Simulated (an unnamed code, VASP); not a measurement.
# CsCl in VASP and in the unnamed code

```
CELL_PARAMETERS angstrom
0.00000 3.46256 3.46256
3.46256 0.00000 3.46256
3.46256 3.46256 0.00000
ATOMIC_POSITIONS crystal
Cs 0.00000 0.00000 0.00000
Cl 0.50000 0.50000 0.50000
```

Change from the starting cell: volume scaled by 0.96, crystal datasets.

Alike in both runs: task electric field gradients; functional LDA; k mesh 6 × 6 × 6; occupations fermi-dirac, width 0.02 eV; no spin polarisation.

```csv
,VASP,unnamed code
version,VASP 6.6.1,unnamed code
potentials or method,"VASP PAW LDA potentials, release 64 (Cs_sv, Cl), cutoff 400 eV","all-electron PAW with datasets made for the crystal, scalar-relativistic"
```

|  | VASP | unnamed code | unnamed code less VASP |
| --- | --- | --- | --- |
| gap on the k mesh at the Fermi level (eV) | 4.58 | 4.57 | -0.004 |
| pressure (GPa) | -1.3 | -1.3 | -0.03 |

LDA's correlation is that of Perdew and Zunger in VASP and of Perdew and Wang (1992) in the unnamed code. The unnamed code ran all-electron here, and VASP with PAW potentials.

Spin-orbit coupling is off throughout.

Run times:

|  | VASP | unnamed code |
| --- | --- | --- |
| wall time | not given | 4 s |
| run on | 1 core | 1 thread |
| processor | Intel Xeon Platinum 8259CL (Skylake/Cascade Lake) | Arm Neoverse V1 |
| launch command | `mpirun -np 1 vasp_std > vasp.out` | `dft run input.yaml --threads 1 --pin off --max-ram 3072MiB --backend cpu --events-out ev --progress --plain --runs-dir out` |

Each time is that of a single run on a shared host, so it is rough. A time includes anything else that the run computed. The unnamed code was a development build.
